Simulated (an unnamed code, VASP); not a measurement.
**One calculation of Sr2Ti3O8, two programs**

The input INCAR:

```
SYSTEM = Sr2Ti3O8
ALGO     = Normal         ! electronic algorithm
DIPOL    = 0.5 0.5 0.500
EDIFF    = 1E-6           ! SCF threshold, eV
ENCUT    = 520            ! plane-wave cutoff, eV
GGA      = PS             ! functional
IDIPOL   = 3            
ISIF     = 2              ! what is computed and relaxed
ISMEAR   = 0              ! smearing method
LASPH    = .True.         ! aspherical terms in the spheres
LCHARG   = .False.        ! write CHGCAR
LDIPOL   = .True.       
LREAL    = Auto         
LWAVE    = .False.        ! write WAVECAR
NBANDS   = 123            ! bands
NELM     = 100            ! most SCF steps
PREC     = Accurate       ! precision mode
SIGMA    = 0.05           ! smearing width, eV
```

The input KPOINTS:

```
k-points
0
Gamma
  1 1 1
  0 0 0
```

File POSCAR:

```
Sr2Ti3O8
1.0
    5.5043380451      0.0000000000      0.0000000000
    0.0344432879      5.5042302799      0.0000000000
    0.0000000000      0.0000000000     23.1424098445
O Ti Sr
16 6 4
Direct
    0.7500000000      0.2500000000      0.3240803378
    0.2500000000      0.2500000000      0.3323442488
    0.7500000000      0.7500000000      0.3323442488
    0.2500000000      0.7500000000      0.3406081599
    0.5246454743      0.4753545257      0.4161721244
    0.9753545257      0.0246454743      0.4161721244
    0.2500000000      0.7500000000      0.4917360890
    0.7500000000      0.7500000000      0.5000000000
    0.2500000000      0.2500000000      0.5000000000
    0.7500000000      0.2500000000      0.5082639110
    0.0246454743      0.9753545257      0.5838278756
    0.4753545257      0.5246454743      0.5838278756
    0.7500000000      0.2500000000      0.6593918401
    0.2500000000      0.2500000000      0.6676557512
    0.7500000000      0.7500000000      0.6676557512
    0.2500000000      0.7500000000      0.6759196622
    0.5000000000      0.5000000000      0.3323442488
    0.0000000000      0.0000000000      0.3323442488
    0.0000000000      0.0000000000      0.5000000000
    0.5000000000      0.5000000000      0.5000000000
    0.5000000000      0.5000000000      0.6676557512
    0.0000000000      0.0000000000      0.6676557512
    0.0000000000      0.5000000000      0.4161721244
    0.5000000000      0.0000000000      0.4161721244
    0.5000000000      0.0000000000      0.5838278756
    0.0000000000      0.5000000000      0.5838278756
```

Input for the unnamed code:

```yaml
crystal:
  lattice:
    - [5.5043380451, 0.0, 0.0]
    - [0.0344432879, 5.5042302799, 0.0]
    - [0.0, 0.0, 23.1424098445]
  atoms:
    - { symbol: O, position: [0.75, 0.25, 0.3240803378] }
    - { symbol: Ti, position: [0.5, 0.5, 0.3323442488] }
    - { symbol: Ti, position: [0.0, 0.0, 0.3323442488] }
    - { symbol: O, position: [0.25, 0.25, 0.3323442488] }
    - { symbol: O, position: [0.75, 0.75, 0.3323442488] }
    - { symbol: O, position: [0.25, 0.75, 0.3406081599] }
    - { symbol: Sr, position: [0.0, 0.5, 0.4161721244] }
    - { symbol: Sr, position: [0.5, 0.0, 0.4161721244] }
    - { symbol: O, position: [0.5246454743, 0.4753545257, 0.4161721244] }
    - { symbol: O, position: [0.9753545257, 0.0246454743, 0.4161721244] }
    - { symbol: O, position: [0.25, 0.75, 0.491736089] }
    - { symbol: Ti, position: [0.0, 0.0, 0.5] }
    - { symbol: Ti, position: [0.5, 0.5, 0.5] }
    - { symbol: O, position: [0.75, 0.75, 0.5] }
    - { symbol: O, position: [0.25, 0.25, 0.5] }
    - { symbol: O, position: [0.75, 0.25, 0.508263911] }
    - { symbol: Sr, position: [0.5, 0.0, 0.5838278756] }
    - { symbol: Sr, position: [0.0, 0.5, 0.5838278756] }
    - { symbol: O, position: [0.0246454743, 0.9753545257, 0.5838278756] }
    - { symbol: O, position: [0.4753545257, 0.5246454743, 0.5838278756] }
    - { symbol: O, position: [0.75, 0.25, 0.6593918401] }
    - { symbol: Ti, position: [0.5, 0.5, 0.6676557512] }
    - { symbol: Ti, position: [0.0, 0.0, 0.6676557512] }
    - { symbol: O, position: [0.25, 0.25, 0.6676557512] }
    - { symbol: O, position: [0.75, 0.75, 0.6676557512] }
    - { symbol: O, position: [0.25, 0.75, 0.6759196622] }
basis:
  ecutwfc: 420
kpoints:
  mp_grid: { grid: [1, 1, 1] }
hamiltonian:
  xc: pbesol
scf:
  occupations: { method: gaussian, width: 0.05 }
output:
  forces: true
  stress: true
  eigenvalues: true
efield:
  axis: 3
  dipole_correction: true
  ramp_width: 0.04
```

Alike in both runs: task single point; functional PBEsol; k mesh 1 × 1 × 1; occupations gaussian, width 0.05 eV; no spin polarisation.

|  | VASP | unnamed code |
| --- | --- | --- |
| version | VASP 6.6.1 | unnamed code |
| potentials or method | VASP PAW PBE potentials, release 64 (O, Ti_sv, Sr_sv) | scalar-relativistic, plane waves, PAW |
| plane-wave cutoff (eV) | 520 | 420 |
| valence electrons in the cell | 208 | 208 |

The unnamed code gave:

```
gap on the k mesh at the Fermi level (eV) : 0.39
least direct gap on the mesh (eV)         : 0.39
rms of the force components (eV/Å)        : 0.742
```

Q: Estimate VASP's values.

A: gap on the k mesh at the Fermi level (eV): 0.37; least direct gap on the mesh (eV): 0.37; rms of the force components (eV/Å): 0.738.

VASP's potentials were made for PBE, not for PBEsol.

How long it took:

- unnamed code: 2.2 s of wall time on 4 threads of an Intel Xeon 6975P-C (Granite Rapids), started by `dft run input.yaml --threads 4 --pin off --max-ram 10240MiB --backend cpu --events-out ev --progress --plain --runs-dir out`.

Each run was timed once on a shared host, so it is rough. A time includes anything else that the run computed. The unnamed code was a development build. These times show the scale of the cost.
